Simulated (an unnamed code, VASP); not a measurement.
One calculation of FeO, two programs

```
CELL_PARAMETERS angstrom
-1.59135 1.59135 2.06941
1.59135 -1.59135 2.06941
1.59135 1.59135 -2.06941
ATOMIC_POSITIONS crystal
Fe 0.00000 0.00000 0.00000
O 0.50000 0.50000 0.00000
```

Alike in both runs: task single point; functional LDA; k mesh 12 × 12 × 12; occupations fermi-dirac, width 0.05 eV; collinear spin.

|  | VASP | unnamed code |
| --- | --- | --- |
| version | VASP 6.6.1 | unnamed code |
| potentials or method | VASP PAW LDA potentials, release 64 (Fe_sv, O) | unnamed-code PAW |
| plane-wave cutoff (eV) | 700 | 420 |
| valence electrons in the cell | 22 | 22 |

```tsv
	VASP	unnamed code	unnamed code less VASP
gap on the k mesh at the Fermi level (eV)	none	none	-
pressure (GPa)	-21.2	-20.0	+1.16
traceless stress, the component that is largest in VASP (GPa)	1.53	1.78	+0.241
net moment per atom (μB)	1.99	2.00	+0.009
size of the moment on the site where the two differ most (μB)	3.41	3.35	-0.057
```

LDA's correlation is that of Perdew and Zunger in VASP and of Perdew and Wang (1992) in the unnamed code. Site moments also hang on the region over which each program counts them. A gap of «none» marks a metal or a gap that the smearing closes.

Cost of the runs:

- unnamed code: 6 s of wall time on 2 threads of an Arm Neoverse V2, started by `dft run input.yaml --threads 2 --pin off --max-ram 5632MiB --backend cpu --events-out ev --progress --plain --runs-dir out`.

Each time is that of a single run on a host shared with other jobs, which can slow it. A time includes anything else that the run computed. The unnamed code was a development build. These times show the scale of the cost.
